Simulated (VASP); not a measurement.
# AgI (F-43m) in VASP: settings compared

The runs below take AgI through single point, with PBEsol, PBE.

Program: VASP 6.6.1. These are calculated values, not measurements. Logs are shortened: lines on timing, memory, paths and dates and some standing lists are left out, and cuts for length are marked.

### Step 1. The cell of the first run

Symmetry: F-43m, No. 216, cubic system. Conventional cell: a = 6.473 Å, b = 6.473 Å, c = 6.473 Å, α = 90.00°, β = 90.00°, γ = 90.00°. Within 3.7 Å of I (site symmetry -43m) lie 4 Ag at 2.80 Å. Ag (site symmetry -43m) has 4 I at 2.80 Å within 3.7 Å.

### Step 2. Single point, PBEsol

Contents of INCAR:

```
PREC = Accurate ; ENCUT = 500
EDIFF = 1E-6 ; ISMEAR = -1
SIGMA = 0.05 ; LREAL = False
LASPH = True ; NELM = 120
ALGO = Normal ; ISIF = 2
LWAVE = False ; LCHARG = True
GGA = PS ; LELF = True
LVHAR = True ; NBANDS = 16
GGA_COMPAT = False
```

Contents of KPOINTS:

```
regular mesh
0
Gamma
  7 7 7
```

Contents of POSCAR:

```
AgI
1.0
    0.0000000000      3.2365000000      3.2365000000
    3.2365000000      0.0000000000      3.2365000000
    3.2365000000      3.2365000000      0.0000000000
I Ag
1 1
Direct
    0.7500000000      0.7500000000      0.7500000000
    0.0000000000      0.0000000000      0.0000000000
```

Potentials or basis: VASP PAW PBE potentials, release 64 (I, Ag).

The run is started by

```console
cat potpaw_PBE.64/I/POTCAR potpaw_PBE.64/Ag/POTCAR > POTCAR
mpirun -np 1 vasp_std > vasp.out
```

OUTCAR:

```text
PREC = Accurate
   ENCUT = 500
   EDIFF = 1E-6
   ISMEAR = -1
   LREAL = False
   LASPH = True
   NELM = 120
   ISIF = 2
   GGA = PS

 ion  position               nearest neighbor table
   1  0.750  0.750  0.750-   2 2.80   2 2.80   2 2.80   2 2.80
   2  0.000  0.000  0.000-   1 2.80   1 2.80   1 2.80   1 2.80

  LATTYP: Found a face centered cubic cell.
 ALAT       =     6.4730000000

  Lattice vectors:

 A1 = (   0.0000000000,   3.2365000000,   3.2365000000)
 A2 = (   3.2365000000,   0.0000000000,   3.2365000000)
 A3 = (   3.2365000000,   3.2365000000,   0.0000000000)

Analysis of symmetry for initial positions (statically):
=====================================================================
 Subroutine PRICEL returns:
 Original cell was already a primitive cell.

 Routine SETGRP: Setting up the symmetry group for a
 face centered cubic supercell.

 Subroutine GETGRP returns: Found 24 space group operations
 (whereof 24 operations were pure point group operations)
 out of a pool of 48 trial point group operations.

The static configuration has the point symmetry T_d .

Analysis of symmetry for dynamics (positions and initial velocities):
=====================================================================
 Subroutine PRICEL returns:
 Original cell was already a primitive cell.

 Routine SETGRP: Setting up the symmetry group for a
 face centered cubic supercell.

 Subroutine GETGRP returns: Found 24 space group operations
 (whereof 24 operations were pure point group operations)
 out of a pool of 48 trial point group operations.

The dynamic configuration has the point symmetry T_d .

 Subroutine INISYM returns: Found 24 space group operations
 (whereof 24 operations are pure point group operations),
 and found     1 'primitive' translations

----------------------------------------------------------------------------------------

                                     Primitive cell

  volume of cell :      67.8042

  direct lattice vectors                    reciprocal lattice vectors
     0.000000000  3.236500000  3.236500000    -0.154487873  0.154487873  0.154487873
     3.236500000  0.000000000  3.236500000     0.154487873 -0.154487873  0.154487873
     3.236500000  3.236500000  0.000000000     0.154487873  0.154487873 -0.154487873

  length of vectors
     4.577102195  4.577102195  4.577102195     0.267580845  0.267580845  0.267580845

  position of ions in fractional coordinates (direct lattice)
[... 72 lines left out ...]
   ENCUT  =  500.0 eV  36.75 Ry    6.06 a.u.   8.35  8.35  8.35*2*pi/ulx,y,z
   NELM   =    120;   NELMIN=  2; NELMDL= -5     # of ELM steps
   EDIFF  = 0.1E-05   stopping-criterion for ELM
   LREAL  =      F    real-space projection
   EDIFFG = 0.1E-04   stopping-criterion for IOM
   NSW    =      0    number of steps for IOM
   IBRION =     -1    ionic relax: 0-MD 1-quasi-New 2-CG
   NFREE  =      0    steps in history (QN), initial steepest desc. (CG)
   ISIF   =      2    stress and relaxation
   ISYM   =      2    0-nonsym 1-usesym 2-fastsym
   POTIM  = 0.5000    time-step for ionic-motion
   TEBEG  =    0.0;   TEEND  =   0.0 temperature during run
   PSTRESS=    0.0 pullay stress
   NELECT =      18.0000    total number of electrons
   NUPDOWN=      -1.0000    fix difference up-down
   EMIN   =  10.00;   EMAX   =-10.00  energy-range for DOS
   EFERMI =   0.00;   METHOD = LEGACY
   ISMEAR =    -1;   SIGMA  =   0.05  broadening in eV -4-tet -1-fermi 0-gaus
   EFERMI_NEDOS =   21; number of points for ismear=-14 and -15
   IALGO  =     38    algorithm
   IMIX   =      4    mixing-type and parameters
     AMIX     =   0.40;   BMIX     =  1.00
     AMIX_MAG =   1.60;   BMIX_MAG =  1.00
  volume/ion in A,a.u.               =      33.90       228.78
  Fermi-wavevector in a.u.,A,eV,Ry     =   1.052156  1.988286 15.062083  1.107032
  Thomas-Fermi vector in A             =   2.187227
   LORBIT       =      0    0 simple, 1 ext, 2 COOP (PROOUT), +10 PAW based schemes
   GGA     = PS    functional components
   LHFCALC =     F    Hartree Fock is set to
   AEXX    =    0.0000 exact exchange contribution
   IVDW    =     0    specifies the selected vdW correction
   LEPSILON=     F    determine dielectric tensor
   LRPA    =     F    only Hartree local field effects (RPA)
 non-spin polarized calculation
  energy-cutoff  :      500.00
  volume of cell :       67.80
 maximum number of plane-waves:      1759
 NGX is ok and might be reduce to    36
   NGX = 17   NGY = 17   NGZ = 17

 number of electron      17.9999998 magnetization

 Free energy of the ion-electron system (eV)
  ---------------------------------------------------
  ext. energy  EPLUGINS =         0.00000000
  ---------------------------------------------------
  free energy    TOTEN  =        -5.45365808 eV

  energy without entropy =       -5.45365798  energy(sigma->0) =       -5.45365803

 E-fermi :   3.7539     XC(G=0):  -8.6827

 val. band max:        3.1185421025   @ k =   0.0000   0.0000   0.0000
 cond. band min:       4.3200051598   @ k =   0.0000   0.0000   0.0000
 fundamental gap:      1.2014630574
 Fermi energy:         3.7539207902

 k-point     1 :       0.0000    0.0000    0.0000
  band No.  band energies     occupation
      1      -9.7857      2.00000
      2      -1.1809      2.00000
      3      -1.1809      2.00000
      4      -1.1809      2.00000
      5      -0.0103      2.00000
      6      -0.0103      2.00000
[... 357 lines left out ...]
      3      -0.9007      2.00000
      4      -0.6777      2.00000
      5      -0.0792      2.00000
      6       0.1120      2.00000
[... 8 lines left out ...]
     15      13.7628      0.00000
     16      15.4769      0.00000

------------------------ aborting loop because EDIFF is reached ----------------------------------------

  FORCE on cell =-STRESS in cart. coord.  units (eV):
  Direction    XX          YY          ZZ          XY          YZ          ZX
  --------------------------------------------------------------------------------------
  -------------------------------------------------------------------------------------
  Total       -0.1609590     -0.1609590     -0.1609590      0.0000000     -0.0000000      0.0000000
  in kB       -3.8033732     -3.8033732     -3.8033732      0.0000000     -0.0000000      0.0000000
  external PRESSURE =      -3.8033732 kB  Pullay stress =       0.0000000 kB

 VOLUME and BASIS-vectors are now :
 -----------------------------------------------------------------------------
  energy-cutoff  :      500.00
  volume of cell :       67.80
      direct lattice vectors                 reciprocal lattice vectors
     0.000000000  3.236500000  3.236500000    -0.154487873  0.154487873  0.154487873
     3.236500000  0.000000000  3.236500000     0.154487873 -0.154487873  0.154487873
     3.236500000  3.236500000  0.000000000     0.154487873  0.154487873 -0.154487873

 POSITION                                       TOTAL-FORCE (eV/Angst)
 -----------------------------------------------------------------------------------
      4.85475      4.85475      4.85475         0.000000      0.000000      0.000000
      0.00000      0.00000      0.00000        -0.000000     -0.000000     -0.000000
 -----------------------------------------------------------------------------------
    total drift:                                0.000000      0.000000      0.000000

  FREE ENERGIE OF THE ION-ELECTRON SYSTEM (eV)
  ---------------------------------------------------
  free  energy   TOTEN  =        -5.4536580792 eV

  energy  without entropy=       -5.4536579846  energy(sigma->0) =       -5.45365803
```

OSZICAR:

```text
N       E                     dE             d eps       ncg     rms          rms(c)
DAV:   1     0.930913300043E+02    0.93091E+02   -0.75918E+03   640   0.924E+02
DAV:   2    -0.209108219780E+01   -0.95182E+02   -0.88948E+02   768   0.194E+02
DAV:   3    -0.552638671108E+01   -0.34353E+01   -0.34258E+01   776   0.385E+01
DAV:   4    -0.557951272110E+01   -0.53126E-01   -0.53124E-01  1000   0.445E+00
DAV:   5    -0.557964270570E+01   -0.12998E-03   -0.12998E-03   824   0.213E-01    0.541E+00
DAV:   6    -0.545658384668E+01    0.12306E+00   -0.38145E-01   720   0.834E+00    0.406E+00
DAV:   7    -0.545466985916E+01    0.19140E-02   -0.42391E-02   720   0.125E+00    0.187E+00
DAV:   8    -0.545352905142E+01    0.11408E-02   -0.20126E-03   816   0.377E-01    0.267E-01
DAV:   9    -0.545359741238E+01   -0.68361E-04   -0.31525E-04   776   0.216E-01    0.380E-02
DAV:  10    -0.545362933891E+01   -0.31927E-04   -0.25596E-05   832   0.361E-02    0.174E-02
DAV:  11    -0.545365800856E+01   -0.28670E-04   -0.31573E-05   752   0.333E-02    0.514E-03
DAV:  12    -0.545365807924E+01   -0.70674E-07   -0.56080E-07   616   0.737E-03
   1 F= -.54536581E+01 E0= -.54536580E+01  d E =-.945951E-07
```

stdout:

```text
POSCAR found type information on POSCAR I Ag
 POSCAR found :  2 types and       2 ions
 scaLAPACK will be used
 -----------------------------------------------------------------------------
|                                                                             |
|                                                                             |
|     You enforced a specific xc type in the INCAR file but a different       |
|     I HOPE YOU KNOW WHAT YOU ARE DOING!                                     |
|                                                                             |
 -----------------------------------------------------------------------------

 LDA part: xc-table for (Slater+PW92), standard interpolation
 POSCAR, INCAR and KPOINTS ok, starting setup
 FFT: planning ... GRIDC
 FFT: planning ... GRID_SOFT
 FFT: planning ... GRID
 WAVECAR not read
 entering main loop
```

It took 44 s on 1 thread of Intel Xeon 8259CL, shared host; peak memory 0.21 GiB.

What came out:

| Item | Value |
| --- | --- |
| Free energy | -5.4537 eV |
| Pressure | -0.4 GPa |
| Band gap on the k mesh | 1.20 eV, direct |

Caveat: the PAW data sets were made with another functional, which shifts forces and pressure a little; spin-orbit coupling is left out, which moves the levels of the heavy elements. PBEsol gaps usually lie below the measured ones, often by a third to a half.

(Continued in part 2 of 2.)
